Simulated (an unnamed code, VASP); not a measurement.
# One calculation of In, two programs

POSCAR

```
In
1.0
   -1.8898564245      1.8898564245      1.8898564245
    1.8898564245     -1.8898564245      1.8898564245
    1.8898564245      1.8898564245     -1.8898564245
In
1
Direct
    0.0000000000      0.0000000000      0.0000000000
```

File INCAR.step1:

```
  ALGO = Normal
  EDIFF = 1E-5
  ENCUT = 520
  GGA = PE
  ISIF = 2
  ISMEAR = 0
  LASPH = T
  LREAL = F
  LWAVE = T
  NBANDS = 12
  NELM = 60
  PREC = Accurate
  SIGMA = 0.05
```

File INCAR.step2:

```
  ALGO = Normal
  EDIFF = 1E-6
  ENCUT = 520
  GGA = PE
  HFSCREEN = 0.2079
  ISIF = 2
  ISMEAR = 0
  ISTART = 1
  LASPH = T
  LCHARG = T
  LELF = T
  LHFCALC = T
  LREAL = F
  LVHAR = T
  LWAVE = F
  NBANDS = 12
  NELM = 60
  PREC = Accurate
  PRECFOCK = Normal
  SIGMA = 0.05
```

KPOINTS

```
k-points
0
Gamma
  8 8 8
```

Input for the unnamed code:

```yaml
crystal:
  lattice:
    - [-1.8898564245, 1.8898564245, 1.8898564245]
    - [1.8898564245, -1.8898564245, 1.8898564245]
    - [1.8898564245, 1.8898564245, -1.8898564245]
  atoms:
    - { symbol: In, position: [0.0, 0.0, 0.0] }
basis:
  ecutwfc: 420
  ecutrho_ratio: 4
kpoints:
  mp_grid: { grid: [8, 8, 8] }
hamiltonian:
  xc: hse06
scf:
  occupations: { method: gaussian, width: 0.05 }
output:
  forces: true
  stress: true
  eigenvalues: true
```

Alike in both runs: task single point; functional HSE06; k mesh 8 × 8 × 8; occupations gaussian, width 0.05 eV; no spin polarisation.

```csv
,VASP,unnamed code
version,VASP 6.6.1,unnamed code
potentials or method,"VASP PAW PBE potentials, release 64 (In_d)","scalar-relativistic, plane waves, PAW"
plane-wave cutoff (eV),520,420
valence electrons in the cell,13,13
```

|  | VASP | unnamed code | unnamed code less VASP |
| --- | --- | --- | --- |
| gap on the k mesh at the Fermi level (eV) | none | none | - |
| pressure (GPa) | -0.3 | 0.0 | +0.39 |

A gap of «none» marks a metal or a gap that the smearing closes. The functional is the same, so the differences come from potentials, cutoffs and numerics. The unnamed code's warnings: filled band counts differ across k points, stress exchange threshold loose, stress scf threshold loose.
